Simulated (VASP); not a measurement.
## YRe3: single point with PBE

The system is YRe3.

```
Y Re
1.0
     4.05876    0.00000    0.00000
     0.00000    4.05876    0.00000
     0.00000    0.00000    4.05876
Y Re
1 3
Direct
  0.00000 0.00000 0.00000
  0.00000 0.50000 0.50000
  0.50000 0.50000 0.00000
  0.50000 0.00000 0.50000
```

```
Program             : VASP 6.6.1
Task                : single point
Functional          : PBE
Potentials or basis : VASP PAW PBE potentials, release 64 (Y_sv, Re)
Cutoff              : 600 eV
k mesh              : 8 × 8 × 8
Occupations         : gaussian, width 0.05 eV
Spin                : no spin polarisation
```

* Pressure: 9.0 GPa
* Band gap on the k mesh: zero (bands 16 and 17 overlap by 2.17 eV)

Levels at points of the mesh, in eV from the Fermi level:
| k point | band 14 | band 15 | band 16 | band 17 | band 18 | band 19 |
| --- | --- | --- | --- | --- | --- | --- |
| (0.00, 0.00, 0.00) | -0.61 | 1.86 | 1.86 | 3.37 | 3.63 | 3.63 |
| (0.50, 0.00, 0.00) | -1.86 | -0.63 | -0.31 | 0.28 | 0.68 | 0.68 |
| (0.50, 0.50, 0.00) | -1.66 | -1.59 | -0.42 | -0.12 | 0.01 | 0.01 |
| (0.50, 0.50, 0.50) | -0.78 | 0.02 | 0.02 | 0.14 | 1.94 | 1.94 |

Wall time 53 s on 1 thread of AMD EPYC 7R13 Processor (Zen 3), with other jobs on the host, peak memory 0.2 GiB.

Caveat: the cell stands under pressure; spin-orbit coupling is left out, which moves the levels of the heavy elements.
